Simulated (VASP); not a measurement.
Wanted: the native input for a VASP 6.6.1 run.

```yaml
Task: single point
Functional: r2SCAN
Potentials_or_basis: VASP PAW PBE potentials, release 64 (Ga_d, P, H)
Cutoff: 440 eV
k_mesh: 9 × 9 × 1
Occupations: gaussian, width 0.02 eV
Spin: no spin polarisation
Dipole_correction: yes
Further_INCAR_settings: ALGO = Normal; EDIFF = 1e-06; NBANDS = 18
```

GaPH2, a slab with vacuum:

```
CELL_PARAMETERS angstrom
3.87787 0.00000 0.00000
-1.93893 3.35833 0.00000
0.00000 0.00000 32.00000
ATOMIC_POSITIONS crystal
Ga 0.33333 0.66667 0.51235
P 0.66667 0.33333 0.48789
H 0.33333 0.66667 0.56099
H 0.66667 0.33333 0.44346
```

These files were run (other wordings do the same):

POSCAR

```
GaPH2
1.0
    3.8778670954      0.0000000000      0.0000000000
   -1.9389335477      3.3583314171      0.0000000000
    0.0000000000      0.0000000000     32.0000000000
Ga P H
1 1 2
Direct
    0.3333333333      0.6666666667      0.5123450979
    0.6666666667      0.3333333333      0.4878894289
    0.3333333333      0.6666666667      0.5609928565
    0.6666666667      0.3333333333      0.4434601167
```

INCAR.step1

```
SYSTEM = GaPH2
PREC = Accurate
ENCUT = 440
ISMEAR = 0
SIGMA = 0.02
LREAL = .False.
LASPH = .True.
NELM = 120
LDIPOL = .True.
IDIPOL = 3
DIPOL = 0.5 0.5 0.501
NBANDS = 18
GGA = PE
ALGO = Normal
EDIFF = 1E-5
LWAVE = .True.
LCHARG = .False.
GGA_COMPAT = .False.
NELMDL = -8
```

INCAR.step2

```
SYSTEM = GaPH2
PREC = Accurate
ENCUT = 440
EDIFF = 1E-6
ISMEAR = 0
SIGMA = 0.02
LREAL = .False.
LASPH = .True.
NELM = 120
ALGO = Normal
ISIF = 2
LWAVE = .False.
LCHARG = .False.
LDIPOL = .True.
IDIPOL = 3
DIPOL = 0.5 0.5 0.501
METAGGA = R2SCAN
LMIXTAU = .True.
NBANDS = 18
ISTART = 1
GGA_COMPAT = .False.
```

KPOINTS

```
regular mesh
0
Gamma
  9 9 1
  0 0 0
```

Potentials or basis: VASP PAW PBE potentials, release 64 (Ga_d, P, H).

Command:

```console
$ cat potpaw_PBE.64/Ga_d/POTCAR potpaw_PBE.64/P/POTCAR potpaw_PBE.64/H/POTCAR > POTCAR
$ cp INCAR.step1 INCAR
$ mpirun -np 1 vasp_std > vasp.out
$ cp INCAR.step2 INCAR
$ mpirun -np 1 vasp_std > vasp.out
```

It gave:

The largest force is 0.244 eV/Å and the band gap on the k mesh is 2.90 eV.

Caveat: the PAW data sets were made with another functional, which shifts forces and pressure a little.

It took 11 min on 1 thread of Intel Xeon 8481C (shared host), peak memory 0.53 GiB.
